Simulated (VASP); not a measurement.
# Al5Co2Ni3 in VASP: a series of runs

Al5Co2Ni3 is run at these levels: PBE; tasks: single point.

Everything below comes from runs of VASP 6.6.1. Logs are shortened: lines on timing, memory, paths and dates and some standing lists are left out, and cuts for length are marked.

### Step 1. The cell of the first run

It takes space group P4/mmm (No. 123, tetragonal). The conventional cell has a = 2.867 Å, b = 2.867 Å, c = 14.485 Å, α = 90.00°, β = 90.00°, γ = 90.00°. Within 3.3 Å of Al (site symmetry 4mm) lie 8 Ni at 2.50 to 2.51 Å and 6 Al at 2.87 to 2.93 Å. Within 3.3 Å of Al (site symmetry 4mm) lie 4 Co at 2.48 Å and 4 Ni at 2.49 Å and 6 Al at 2.85 to 2.93 Å. Al (site symmetry 4/mmm) has 8 Co at 2.48 Å and 6 Al at 2.85 to 2.87 Å within 3.3 Å. Co (site symmetry 4mm) has 8 Al at 2.48 Å and 5 Co at 2.86 to 2.87 Å and 1 Ni at 2.87 Å within 3.3 Å. Within 3.3 Å of Ni (site symmetry 4mm) lie 8 Al at 2.49 to 2.51 Å and 5 Ni at 2.87 to 2.94 Å and 1 Co at 2.87 Å. Within 3.3 Å of Ni (site symmetry 4/mmm) lie 8 Al at 2.50 Å and 6 Ni at 2.87 to 2.94 Å.

### Step 2. Single point, PBE

The input, INCAR:

```
SYSTEM = Al5Co2Ni3
ALGO = Fast ; EDIFF = 1E-7
ENCUT = 520 ; GGA = PE
ISIF = 2 ; ISMEAR = 0
LASPH = .TRUE. ; LCHARG = .FALSE.
LREAL = .FALSE. ; LWAVE = .FALSE.
NBANDS = 42 ; NELM = 60
PREC = Accurate ; SIGMA = 0.2
```

The input, KPOINTS:

```
k-points
0
G
  8 8 2
  0 0 0
```

The input, POSCAR:

```
Al5Co2Ni3
1.0
    2.8672721000      0.0000000000      0.0000000000
    0.0000000000      2.8672721000      0.0000000000
    0.0000000000      0.0000000000     14.4845897000
Al Co Ni
5 2 3
Direct
    0.5000000000      0.5000000000      0.8989450000
    0.5000000000      0.5000000000      0.1010550000
    0.5000000000      0.5000000000      0.3030800000
    0.5000000000      0.5000000000      0.5000000000
    0.5000000000      0.5000000000      0.6969200000
    0.0000000000      0.0000000000      0.4013380000
    0.0000000000      0.0000000000      0.5986620000
    0.0000000000      0.0000000000      0.7969240000
    0.0000000000      0.0000000000      0.0000000000
    0.0000000000      0.0000000000      0.2030760000
```

Potentials or basis: VASP PAW PBE potentials, release 64 (Al, Co, Ni).

On the command line:

```sh
cat potpaw_PBE.64/Al/POTCAR potpaw_PBE.64/Co/POTCAR potpaw_PBE.64/Ni/POTCAR > POTCAR
mpirun -np 1 vasp_std > vasp.out
```

OUTCAR:

```text
SYSTEM = Al5Co2Ni3
   EDIFF = 1E-7
   ENCUT = 520
   GGA = PE
   ISIF = 2
   ISMEAR = 0
   LASPH = .TRUE.
   LREAL = .FALSE.
   NELM = 60
   PREC = Accurate

 ion  position               nearest neighbor table
   1  0.500  0.500  0.899-   9 2.50   9 2.50   9 2.50   9 2.50   8 2.51   8 2.51   8 2.51   8 2.51
                             5 2.93   2 2.93
   2  0.500  0.500  0.101-   9 2.50   9 2.50   9 2.50   9 2.50  10 2.51  10 2.51  10 2.51  10 2.51
                             3 2.93   1 2.93
   3  0.500  0.500  0.303-   6 2.48   6 2.48   6 2.48   6 2.48  10 2.49  10 2.49  10 2.49  10 2.49
                             4 2.85   2 2.93
   4  0.500  0.500  0.500-   6 2.48   7 2.48   6 2.48   7 2.48   6 2.48   7 2.48   6 2.48   7 2.48
                             3 2.85   5 2.85
   5  0.500  0.500  0.697-   7 2.48   7 2.48   7 2.48   7 2.48   8 2.49   8 2.49   8 2.49   8 2.49
                             4 2.85   1 2.93
   6  0.000  0.000  0.401-   3 2.48   3 2.48   3 2.48   3 2.48   4 2.48   4 2.48   4 2.48   4 2.48
                             7 2.86  10 2.87
   7  0.000  0.000  0.599-   5 2.48   5 2.48   5 2.48   5 2.48   4 2.48   4 2.48   4 2.48   4 2.48
                             6 2.86   8 2.87
   8  0.000  0.000  0.797-   5 2.49   5 2.49   5 2.49   5 2.49   1 2.51   1 2.51   1 2.51   1 2.51
                             7 2.87   9 2.94
   9  0.000  0.000  0.000-   1 2.50   2 2.50   1 2.50   2 2.50   1 2.50   2 2.50   1 2.50   2 2.50
                             8 2.94  10 2.94
  10  0.000  0.000  0.203-   3 2.49   3 2.49   3 2.49   3 2.49   2 2.51   2 2.51   2 2.51   2 2.51
                             6 2.87   9 2.94

  LATTYP: Found a simple tetragonal cell.
 ALAT       =     2.8672721000
 C/A-ratio  =     5.0516969422

  Lattice vectors:

 A1 = (   2.8672721000,   0.0000000000,   0.0000000000)
 A2 = (   0.0000000000,   2.8672721000,   0.0000000000)
 A3 = (   0.0000000000,   0.0000000000,  14.4845897000)

Analysis of symmetry for initial positions (statically):
=====================================================================
 Subroutine PRICEL returns:
 Original cell was already a primitive cell.

 Routine SETGRP: Setting up the symmetry group for a
 simple tetragonal supercell.

 Subroutine GETGRP returns: Found 16 space group operations
 (whereof 16 operations were pure point group operations)
 out of a pool of 16 trial point group operations.

The static configuration has the point symmetry D_4h.

[... 131 lines left out ...]
   NSW    =      0    number of steps for IOM
   IBRION =     -1    ionic relax: 0-MD 1-quasi-New 2-CG
   NFREE  =      0    steps in history (QN), initial steepest desc. (CG)
   ISIF   =      2    stress and relaxation
   ISYM   =      2    0-nonsym 1-usesym 2-fastsym
   POTIM  = 0.5000    time-step for ionic-motion
   TEBEG  =    0.0;   TEEND  =   0.0 temperature during run
   PSTRESS=    0.0 pullay stress
   NELECT =      63.0000    total number of electrons
   NUPDOWN=      -1.0000    fix difference up-down
   EMIN   =  10.00;   EMAX   =-10.00  energy-range for DOS
   EFERMI =   0.00;   METHOD = LEGACY
   ISMEAR =     0;   SIGMA  =   0.20  broadening in eV -4-tet -1-fermi 0-gaus
   EFERMI_NEDOS =   21; number of points for ismear=-14 and -15
   IALGO  =     68    algorithm
   IMIX   =      4    mixing-type and parameters
     AMIX     =   0.40;   BMIX     =  1.00
     AMIX_MAG =   1.60;   BMIX_MAG =  1.00
  volume/ion in A,a.u.               =      11.91        80.36
  Fermi-wavevector in a.u.,A,eV,Ry     =   1.324058  2.502107 23.852776  1.753130
  Thomas-Fermi vector in A             =   2.453621
   LORBIT       =      0    0 simple, 1 ext, 2 COOP (PROOUT), +10 PAW based schemes
   GGA     = PE    functional components
   LHFCALC =     F    Hartree Fock is set to
   AEXX    =    0.0000 exact exchange contribution
   IVDW    =     0    specifies the selected vdW correction
   LEPSILON=     F    determine dielectric tensor
   LRPA    =     F    only Hartree local field effects (RPA)
 non-spin polarized calculation
 RMM-DIIS sequential band-by-band and
 Gauss-broadening in eV      SIGMA  =   0.20
  energy-cutoff  :      520.00
  volume of cell :      119.08
 maximum number of plane-waves:      3235
 NGX is ok and might be reduce to    24
   NGX = 11   NGY = 11   NGZ = 53

 number of electron      63.0000008 magnetization

 Free energy of the ion-electron system (eV)
  ---------------------------------------------------
  ext. energy  EPLUGINS =         0.00000000
  ---------------------------------------------------
  free energy    TOTEN  =       -55.57611190 eV

  energy without entropy =      -55.46248802  energy(sigma->0) =      -55.51929996

 E-fermi :  10.0820     XC(G=0): -12.0912

 val. band max:       10.0758108214   @ k =   0.5000   0.3750   0.5000
 cond. band min:      10.0837976997   @ k =   0.5000   0.3750   0.0000
 fundamental gap:      0.0079868783
 Fermi energy:        10.0820260202

 k-point     1 :       0.0000    0.0000    0.0000
  band No.  band energies     occupation
      1      -0.9287      2.00000
      2      -0.2267      2.00000
      3      -0.1759      2.00000
      4       1.8720      2.00000
      5       1.8779      2.00000
      6       4.8421      2.00000
[... 1069 lines left out ...]
     41      14.6666      0.00000
     42      17.1264      0.00000

 [... further k-points ...]
[... 5 lines left out ...]
  --------------------------------------------------------------------------------------
  -------------------------------------------------------------------------------------
  Total        0.0789502      0.0789502      0.0203890      0.0000000     -0.0000000      0.0000000
  in kB        1.0622329      1.0622329      0.2743225      0.0000000     -0.0000000      0.0000000
  external PRESSURE =       0.7995961 kB  Pullay stress =       0.0000000 kB

 VOLUME and BASIS-vectors are now :
 -----------------------------------------------------------------------------
  energy-cutoff  :      520.00
  volume of cell :      119.08
      direct lattice vectors                 reciprocal lattice vectors
     2.867272100  0.000000000  0.000000000     0.348763551  0.000000000  0.000000000
     0.000000000  2.867272100  0.000000000     0.000000000  0.348763551  0.000000000
     0.000000000  0.000000000 14.484589700     0.000000000  0.000000000  0.069038890

 POSITION                                       TOTAL-FORCE (eV/Angst)
 -----------------------------------------------------------------------------------
      1.43364      1.43364     13.02085         0.000000     -0.000000      0.024139
      1.43364      1.43364      1.46374         0.000000      0.000000     -0.024139
      1.43364      1.43364      4.38999         0.000000     -0.000000      0.013709
      1.43364      1.43364      7.24229         0.000000      0.000000     -0.000000
      1.43364      1.43364     10.09460         0.000000      0.000000     -0.013709
      0.00000      0.00000      5.81322         0.000000     -0.000000     -0.000915
      0.00000      0.00000      8.67137        -0.000000     -0.000000      0.000915
      0.00000      0.00000     11.54312         0.000000      0.000000      0.008601
      0.00000      0.00000      0.00000         0.000000      0.000000     -0.000000
      0.00000      0.00000      2.94147        -0.000000      0.000000     -0.008601
 -----------------------------------------------------------------------------------
    total drift:                                0.000000      0.000000      0.000000

  FREE ENERGIE OF THE ION-ELECTRON SYSTEM (eV)
  ---------------------------------------------------
  free  energy   TOTEN  =       -55.5761118960 eV

  energy  without entropy=      -55.4624880176  energy(sigma->0) =      -55.51929996
```

OSZICAR:

```text
N       E                     dE             d eps       ncg     rms          rms(c)
DAV:   1     0.413232789055E+03    0.41323E+03   -0.25720E+04  2520   0.167E+03
DAV:   2    -0.300628907425E+02   -0.44330E+03   -0.42401E+03  2520   0.361E+02
DAV:   3    -0.622206910788E+02   -0.32158E+02   -0.29783E+02  2780   0.122E+02
[... 11 lines left out ...]
RMM:  15    -0.555761320624E+02    0.44017E-04   -0.83666E-04  3128   0.196E-01    0.803E-02
RMM:  16    -0.555761079712E+02    0.24091E-04   -0.30722E-04  3128   0.903E-02    0.394E-02
RMM:  17    -0.555761122123E+02   -0.42411E-05   -0.77859E-05  3032   0.604E-02    0.201E-02
RMM:  18    -0.555761113726E+02    0.83972E-06   -0.37457E-05  3251   0.361E-02    0.891E-03
RMM:  19    -0.555761119094E+02   -0.53684E-06   -0.10012E-05  3659   0.138E-02    0.340E-03
RMM:  20    -0.555761118960E+02    0.13454E-07   -0.82025E-07  2703   0.484E-03
   1 F= -.55576112E+02 E0= -.55519300E+02  d E =-.113624E+00
```

Wall time 10 min (1 thread of AMD EPYC 7R13, shared host); peak memory 0.29 GiB.

What came out:

```yaml
Free_energy: -55.5761 eV
Pressure: 0.1 GPa
Largest_force: 0.024 eV/Å
```

Forces on the atoms (eV/Å):
```
Al   0.000  0.000  0.024
Al   0.000  0.000 -0.024
Al   0.000  0.000  0.014
Al   0.000  0.000  0.000
Al   0.000  0.000 -0.014
Co   0.000  0.000 -0.001
Co   0.000  0.000  0.001
Ni   0.000  0.000  0.009
Ni   0.000  0.000  0.000
Ni   0.000  0.000 -0.009
```

### Step 3. Single point, PBE

The input, INCAR:

```
SYSTEM = Al5Co2Ni3
PREC = Accurate
ENCUT = 520
EDIFF = 1E-6
ISMEAR = 0
SIGMA = 0.2
LREAL = .FALSE.
LASPH = .TRUE.
NELM = 60
ALGO = Fast
ISIF = 2
LWAVE = .FALSE.
LCHARG = .FALSE.
GGA = PE
NBANDS = 42
```

The input, KPOINTS:

```
regular mesh
0
G
  8 8 2
  0 0 0
```

The input, POSCAR:

```
Al5Co2Ni3
1.0
    2.8695143064     -0.0000660863      0.0002179615
   -0.0000691357      2.8683839715      0.0002677094
    0.0012702178      0.0014936176     14.4796753241
Al Co Ni
5 2 3
Direct
    0.5000378511      0.5000002963      0.8991901720
    0.5000526414      0.4999670523      0.1008409770
    0.4999880465      0.4999778328      0.3030115603
    0.4999751065      0.5000094643      0.4999697800
    0.4999418036      0.5000547716      0.6969807045
   -0.0000075650     -0.0000395140      0.4012488638
   -0.0000501356      0.0000511558      0.5987024781
   -0.0000270779      0.0000331794      0.7971355147
    0.0000731639     -0.0000355769      0.0000321621
    0.0000161655     -0.0000186617      0.2028877876
```

Potentials or basis: VASP PAW PBE potentials, release 64 (Al, Co, Ni).

On the command line:

```sh
cat potpaw_PBE.64/Al/POTCAR potpaw_PBE.64/Co/POTCAR potpaw_PBE.64/Ni/POTCAR > POTCAR
mpirun -np 1 vasp_std > vasp.out
```

Run time: 18 min. Hardware: 1 thread of AMD EPYC 7R13, shared host; peak memory 0.41 GiB.

Results (log left out):

- Free energy: -55.5762 eV
- Pressure: 0.0 GPa
- Largest force: 0.005 eV/Å

Forces on the atoms (eV/Å):
```
Al   0.000  0.000  0.000
Al   0.000  0.000  0.000
Al   0.000  0.000  0.004
Al   0.000  0.000  0.002
Al   0.000  0.000 -0.005
Co   0.000  0.001  0.003
Co   0.000  0.000 -0.001
Ni   0.000  0.000  0.000
Ni  -0.001  0.000 -0.001
Ni   0.000  0.000 -0.002
```

Levels at points of the mesh, in eV from the Fermi level:
| k point | band 27 | band 28 | band 29 | band 30 | band 31 | band 32 | band 33 | band 34 | band 35 | band 36 |
| --- | --- | --- | --- | --- | --- | --- | --- | --- | --- | --- |
| (0.00, 0.00, 0.00) | -0.96 | -0.96 | -0.77 | -0.71 | -0.50 | 0.06 | 1.86 | 1.93 | 5.48 | 5.78 |
| (0.50, 0.00, 0.00) | -1.52 | -1.49 | -1.19 | -0.83 | -0.80 | -0.68 | -0.56 | -0.01 | 0.16 | 2.15 |
| (0.00, 0.50, 0.00) | -1.52 | -1.49 | -1.19 | -0.83 | -0.80 | -0.67 | -0.56 | -0.01 | 0.16 | 2.15 |
| (0.50, 0.50, 0.00) | -0.62 | -0.48 | -0.48 | -0.19 | -0.18 | 1.51 | 1.51 | 1.56 | 1.56 | 1.68 |
| (0.00, 0.00, 0.50) | -0.96 | -0.96 | -0.77 | -0.71 | -0.48 | 0.33 | 0.64 | 3.84 | 4.10 | 6.00 |
| (0.50, 0.00, 0.50) | -1.54 | -1.49 | -1.18 | -0.84 | -0.83 | -0.65 | -0.57 | -0.02 | 0.16 | 1.80 |
| (0.00, 0.50, 0.50) | -1.54 | -1.49 | -1.18 | -0.84 | -0.83 | -0.65 | -0.56 | -0.02 | 0.17 | 1.80 |
| (0.50, 0.50, 0.50) | -0.57 | -0.19 | -0.18 | 0.42 | 0.42 | 0.47 | 0.47 | 1.68 | 1.79 | 2.16 |

Spin polarisation is off, so any magnetic state and its effect on volume and gap are missing.
